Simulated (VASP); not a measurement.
# TbHgB4 (Immm) in VASP: single point with PBE

Aim: the single point of TbHgB4 with PBE.

Program: VASP 6.6.1. These are calculated values, not measurements. Logs are shortened: lines on timing, memory, paths and dates and some standing lists are left out, and cuts for length are marked.

## 1. The cell of the first run

The structure is orthorhombic, space group Immm (No. 71). Conventional cell: a = 3.116 Å, b = 5.096 Å, c = 7.968 Å, α = 90.00°, β = 90.00°, γ = 90.00°. Within 3.4 Å of Tb (site symmetry mmm) lie 12 B at 2.59 to 2.68 Å and 4 Hg at 2.99 Å and 2 Tb at 3.12 Å. Within 2.3 Å of B (site symmetry m) lie 3 B at 1.73 to 1.85 Å. Hg (site symmetry mmm) has 12 B at 2.46 to 2.80 Å and 4 Tb at 2.99 Å and 2 Hg at 3.12 Å within 3.3 Å.

## 2. Single point, PBE (10.54 Å³/atom)

Contents of INCAR:

```
  PREC = Accurate
  ENCUT = 500
  EDIFF = 1E-6
  ISMEAR = 0
  SIGMA = 0.1
  LREAL = F
  LASPH = T
  NELM = 200
  ALGO = Normal
  ISIF = 2
  LWAVE = F
  LCHARG = T
  GGA = PE
  LELF = T
  LVHAR = T
  NBANDS = 26
  GGA_COMPAT = F
  LMAXMIX = 6
```

Contents of KPOINTS:

```
Automatic mesh
0
Gamma
  12 12 12
```

Contents of POSCAR:

```
TbHgB4
1.0
   -1.5579792269      2.5481989462      3.9841151548
    1.5579792269     -2.5481989462      3.9841151548
    1.5579792269      2.5481989462     -3.9841151548
Tb B Hg
1 4 1
Direct
    0.5000000000      0.5000000000      0.0000000000
    0.0864804347      0.7675656533      0.3189147815
    0.4486508718      0.7675656533      0.6810852185
    0.9135195653      0.2324343467      0.6810852185
    0.5513491282      0.2324343467      0.3189147815
    0.0000000000      0.0000000000      0.0000000000
```

Potentials or basis: VASP PAW PBE potentials, release 64 (Tb_3, B, Hg), 4f in core.

Started as:

```console
cat potpaw_PBE.64/Tb_3/POTCAR potpaw_PBE.64/B/POTCAR potpaw_PBE.64/Hg/POTCAR > POTCAR
mpirun -np 1 vasp_std > vasp.out
```

OUTCAR:

```text
PREC = Accurate
   ENCUT = 500
   EDIFF = 1E-6
   ISMEAR = 0
   LREAL = F
   LASPH = T
   NELM = 200
   ISIF = 2
   GGA = PE

 ion  position               nearest neighbor table
   1  0.500  0.500  0.000-   5 2.59   3 2.59   5 2.59   3 2.59   4 2.59   2 2.59   4 2.59   2 2.59
                             2 2.68   4 2.68   3 2.68   5 2.68   6 2.99   6 2.99   6 2.99   6 2.99
   2  0.086  0.768  0.319-   4 1.73   4 1.73   3 1.85   6 2.46   1 2.59   1 2.59   1 2.68   6 2.80
                             6 2.80
   3  0.449  0.768  0.681-   5 1.73   5 1.73   2 1.85   6 2.46   1 2.59   1 2.59   1 2.68   6 2.80
                             6 2.80
   4  0.914  0.232  0.681-   2 1.73   2 1.73   5 1.85   6 2.46   1 2.59   1 2.59   1 2.68   6 2.80
                             6 2.80
   5  0.551  0.232  0.319-   3 1.73   3 1.73   4 1.85   6 2.46   1 2.59   1 2.59   1 2.68   6 2.80
                             6 2.80
   6  0.000  0.000  0.000-   5 2.46   3 2.46   4 2.46   2 2.46   2 2.80   4 2.80   4 2.80   2 2.80
                             3 2.80   3 2.80   5 2.80   5 2.80   1 2.99   1 2.99   1 2.99   1 2.99

  LATTYP: Found a body centered orthorhombic cell.
 ALAT       =     3.1159584538
 B/A-ratio  =     1.6355795393
 C/A-ratio  =     2.5572325266

  Lattice vectors:

 A1 = (  -1.5579792269,   2.5481989462,   3.9841151548)
 A2 = (   1.5579792269,  -2.5481989462,   3.9841151548)
 A3 = (   1.5579792269,   2.5481989462,  -3.9841151548)

Analysis of symmetry for initial positions (statically):
=====================================================================
 Subroutine PRICEL returns:
 Original cell was already a primitive cell.

 Routine SETGRP: Setting up the symmetry group for a
 body centered orthorhombic supercell.

 Subroutine GETGRP returns: Found  8 space group operations
 (whereof  8 operations were pure point group operations)
 out of a pool of  8 trial point group operations.

The static configuration has the point symmetry D_2h.

Analysis of symmetry for dynamics (positions and initial velocities):
=====================================================================
 Subroutine PRICEL returns:
 Original cell was already a primitive cell.

 Routine SETGRP: Setting up the symmetry group for a
 body centered orthorhombic supercell.

 Subroutine GETGRP returns: Found  8 space group operations
 (whereof  8 operations were pure point group operations)
 out of a pool of  8 trial point group operations.

The dynamic configuration has the point symmetry D_2h.

 Subroutine INISYM returns: Found  8 space group operations
 (whereof  8 operations are pure point group operations),
 and found     1 'primitive' translations

----------------------------------------------------------------------------------------

                                     Primitive cell

  volume of cell :      63.2684

  direct lattice vectors                    reciprocal lattice vectors
    -1.557979227  2.548198946  3.984115155     0.000000000  0.196217019  0.125498381
     1.557979227 -2.548198946  3.984115155     0.320928541  0.000000000  0.125498381
     1.557979227  2.548198946 -3.984115155     0.320928541  0.196217019  0.000000000

  length of vectors
     4.979336372  4.979336372  4.979336372     0.232918359  0.344593923  0.376159869

  position of ions in fractional coordinates (direct lattice)
     0.500000000  0.500000000  0.000000000
     0.086480435  0.767565653  0.318914781
     0.448650872  0.767565653  0.681085219
     0.913519565  0.232434347  0.681085219
     0.551349128  0.232434347  0.318914781
     0.000000000  0.000000000  0.000000000

  ion indices of the primitive-cell ions
   primitive index   ion index
                 1           1
                 2           2
                 3           3
                 4           4
                 5           5
                 6           6

----------------------------------------------------------------------------------------

 KPOINTS: Automatic mesh

Automatic generation of k-mesh.
 Grid dimensions read from file:
 generate k-points for:   12   12   12

 Generating k-lattice:

  Cartesian coordinates                     Fractional coordinates (reciprocal lattice)
     0.000000000  0.016351418  0.010458198     0.083333333 -0.000000000  0.000000000
     0.026744045  0.000000000  0.010458198    -0.000000000  0.083333333  0.000000000
     0.026744045  0.016351418  0.000000000     0.000000000  0.000000000  0.083333333

  Length of vectors
     0.019409863  0.028716160  0.031346656

  Shift w.r.t. Gamma in fractional coordinates (k-lattice)
     0.000000000  0.000000000  0.000000000

 Subroutine IBZKPT returns following result:
 ===========================================

 Found    280 irreducible k-points:

 Following reciprocal coordinates:
            Coordinates               Weight
  0.000000  0.000000  0.000000      1.000000
  0.083333  0.000000  0.000000      4.000000
  0.166667  0.000000 -0.000000      4.000000
  0.250000  0.000000  0.000000      4.000000
  0.333333  0.000000 -0.000000      4.000000
  0.416667  0.000000  0.000000      4.000000
[... 16 lines left out ...]
  0.250000  0.166667 -0.000000      8.000000
  0.333333  0.166667 -0.000000      8.000000
 [... further k-points ...]
   k-points           NKPTS =    280   k-points in BZ     NKDIM =    280   number of bands    NBANDS=     26
   number of dos      NEDOS =    301   number of ions     NIONS =      6
   total plane-waves  NPLWV =  46656
   dimension x,y,z NGX =    36 NGY =   36 NGZ =   36
   dimension x,y,z NGXF=    72 NGYF=   72 NGZF=   72
   ions per type =               1   4   1
   NGX,Y,Z   is equivalent  to a cutoff of  12.02, 12.02, 12.02 a.u.
   NGXF,Y,Z  is equivalent  to a cutoff of  24.04, 24.04, 24.04 a.u.
 SYSTEM =  unknown system
   PREC   = accura    normal or accurate (medium, high low for compatibility)
   ISTART =      0    job   : 0-new  1-cont  2-samecut
   ICHARG =      2    charge: 1-file 2-atom 10-const
   ISPIN  =      1    spin polarized calculation?
   LNONCOLLINEAR =      F non collinear calculations
   LSORBIT =      F    spin-orbit coupling
   LASPH  =      T    aspherical Exc in radial PAW
   ENCUT  =  500.0 eV  36.75 Ry    6.06 a.u.   9.08  9.08  9.08*2*pi/ulx,y,z
   NELM   =    200;   NELMIN=  2; NELMDL= -5     # of ELM steps
   EDIFF  = 0.1E-05   stopping-criterion for ELM
   LREAL  =      F    real-space projection
   EDIFFG = 0.1E-04   stopping-criterion for IOM
   NSW    =      0    number of steps for IOM
   IBRION =     -1    ionic relax: 0-MD 1-quasi-New 2-CG
   NFREE  =      0    steps in history (QN), initial steepest desc. (CG)
   ISIF   =      2    stress and relaxation
   ISYM   =      2    0-nonsym 1-usesym 2-fastsym
   POTIM  = 0.5000    time-step for ionic-motion
   TEBEG  =    0.0;   TEEND  =   0.0 temperature during run
   PSTRESS=    0.0 pullay stress
   NELECT =      33.0000    total number of electrons
   NUPDOWN=      -1.0000    fix difference up-down
   EMIN   =  10.00;   EMAX   =-10.00  energy-range for DOS
   EFERMI =   0.00;   METHOD = LEGACY
   ISMEAR =     0;   SIGMA  =   0.10  broadening in eV -4-tet -1-fermi 0-gaus
   EFERMI_NEDOS =   21; number of points for ismear=-14 and -15
   IALGO  =     38    algorithm
   IMIX   =      4    mixing-type and parameters
     AMIX     =   0.40;   BMIX     =  1.00
     AMIX_MAG =   1.60;   BMIX_MAG =  1.00
  volume/ion in A,a.u.               =      10.54        71.16
  Fermi-wavevector in a.u.,A,eV,Ry     =   1.317803  2.490287 23.627945  1.736605
  Thomas-Fermi vector in A             =   2.447818
   LORBIT       =      0    0 simple, 1 ext, 2 COOP (PROOUT), +10 PAW based schemes
   GGA     = PE    functional components
   LHFCALC =     F    Hartree Fock is set to
   AEXX    =    0.0000 exact exchange contribution
   IVDW    =     0    specifies the selected vdW correction
   LEPSILON=     F    determine dielectric tensor
   LRPA    =     F    only Hartree local field effects (RPA)
 non-spin polarized calculation
 Gauss-broadening in eV      SIGMA  =   0.10
  energy-cutoff  :      500.00
  volume of cell :       63.27
 maximum number of plane-waves:      1638
   NGX = 19   NGY = 19   NGZ = 19

 number of electron      33.0000000 magnetization

 Free energy of the ion-electron system (eV)
  ---------------------------------------------------
  ext. energy  EPLUGINS =         0.00000000
  ---------------------------------------------------
  free energy    TOTEN  =       -30.89732767 eV

  energy without entropy =      -30.89034881  energy(sigma->0) =      -30.89383824

 E-fermi :   6.1950     XC(G=0): -12.3648

 val. band max:        6.1898826783   @ k =   0.5000   0.0833  -0.0000
 cond. band min:       6.1975444028   @ k =  -0.2500   0.2500   0.2500
 fundamental gap:      0.0076617244
 Fermi energy:         6.1950047198

 k-point     1 :       0.0000    0.0000    0.0000
  band No.  band energies     occupation
      1     -15.4284      2.00000
      2     -15.3073      2.00000
      3     -14.5576      2.00000
      4      -6.6768      2.00000
      5      -3.8713      2.00000
      6      -2.5614      2.00000
[... 18 lines left out ...]
     25      13.8290      0.00000
     26      13.8684      0.00000

 k-point     2 :       0.0833    0.0000    0.0000
  band No.  band energies     occupation
      1     -15.4352      2.00000
      2     -15.3113      2.00000
      3     -14.5585      2.00000
      4      -6.6102      2.00000
      5      -3.8742      2.00000
      6      -2.5585      2.00000
[... 18 lines left out ...]
     25      13.5965      0.00000
     26      14.2215      0.00000

 k-point     3 :       0.1667    0.0000   -0.0000
  band No.  band energies     occupation
      1     -15.4543      2.00000
      2     -15.3215      2.00000
      3     -14.5611      2.00000
      4      -6.4158      2.00000
      5      -3.8931      2.00000
      6      -2.5503      2.00000
[... 572 lines left out ...]
 k-point    23 :       0.2500    0.1667   -0.0000
  band No.  band energies     occupation
      1     -15.4317      2.00000
      2     -15.2838      2.00000
      3     -14.9702      2.00000
      4      -5.4506      2.00000
      5      -3.6963      2.00000
      6      -2.2253      2.00000
[... 18 lines left out ...]
     25      13.8563      0.00000
     26      14.7827      0.00000

 k-point    24 :       0.3333    0.1667   -0.0000
  band No.  band energies     occupation
      1     -15.4502      2.00000
      2     -15.2904      2.00000
      3     -14.9699      2.00000
      4      -5.0730      2.00000
      5      -3.9378      2.00000
      6      -2.2147      2.00000
[... 18 lines left out ...]
     25      14.0258      0.00000
     26      14.7808      0.00000

 [... further k-points ...]

------------------------ aborting loop because EDIFF is reached ----------------------------------------

  FORCE on cell =-STRESS in cart. coord.  units (eV):
  Direction    XX          YY          ZZ          XY          YZ          ZX
  --------------------------------------------------------------------------------------
  -------------------------------------------------------------------------------------
  Total        9.9597855      9.9518918     10.0588288     -0.0000000      0.0000000      0.0000000
  in kB      252.2166185    252.0167222    254.7247418     -0.0000000      0.0000000      0.0000000
  external PRESSURE =     252.9860275 kB  Pullay stress =       0.0000000 kB

 VOLUME and BASIS-vectors are now :
 -----------------------------------------------------------------------------
  energy-cutoff  :      500.00
  volume of cell :       63.27
      direct lattice vectors                 reciprocal lattice vectors
    -1.557979227  2.548198946  3.984115155     0.000000000  0.196217019  0.125498381
     1.557979227 -2.548198946  3.984115155     0.320928541  0.000000000  0.125498381
     1.557979227  2.548198946 -3.984115155     0.320928541  0.196217019  0.000000000

 POSITION                                       TOTAL-FORCE (eV/Angst)
 -----------------------------------------------------------------------------------
      0.00000      0.00000      3.98412         0.000000      0.000000     -0.000000
      1.55798     -0.92288      2.13202         0.000000      0.020369     -0.010854
      1.55798      0.92288      2.13202        -0.000000     -0.020369     -0.010854
     -0.00000      3.47108      1.85209         0.000000     -0.020369      0.010854
     -0.00000      1.62532      1.85209         0.000000      0.020369      0.010854
      0.00000      0.00000      0.00000        -0.000000      0.000000     -0.000000
 -----------------------------------------------------------------------------------
    total drift:                                0.000000     -0.000000      0.000000

  FREE ENERGIE OF THE ION-ELECTRON SYSTEM (eV)
  ---------------------------------------------------
  free  energy   TOTEN  =       -30.8973276676 eV

  energy  without entropy=      -30.8903488083  energy(sigma->0) =      -30.89383824
```

Wall time 6.5 min (1 thread of Intel Xeon Platinum 8488C (Sapphire Rapids), shared host); peak memory 0.54 GiB.

What came out:

- Free energy: -30.8973 eV
- Pressure: 25.3 GPa
- Largest force: 0.023 eV/Å
- Band gap on the k mesh: zero (an odd number of electrons rules out a gap without spin polarisation)

Forces on the atoms (eV/Å):
```
Tb   0.000  0.000  0.000
B    0.000  0.020 -0.011
B    0.000 -0.020 -0.011
B    0.000 -0.020  0.011
B    0.000  0.020  0.011
Hg   0.000  0.000  0.000
```

Stress tensor (GPa, compression positive):
```
25.22  0.00  0.00
 0.00 25.20  0.00
 0.00  0.00 25.47
```

Caveat: the cell stands under pressure; spin-orbit coupling is left out, which moves the levels of the heavy elements; the 4f electrons are frozen in the core, so they carry no moment and show no levels; an odd number of electrons without spin polarisation forces a metal; a magnetic or distorted state may lie lower. Spin polarisation is off, so any magnetic state and its effect on volume and gap are missing.
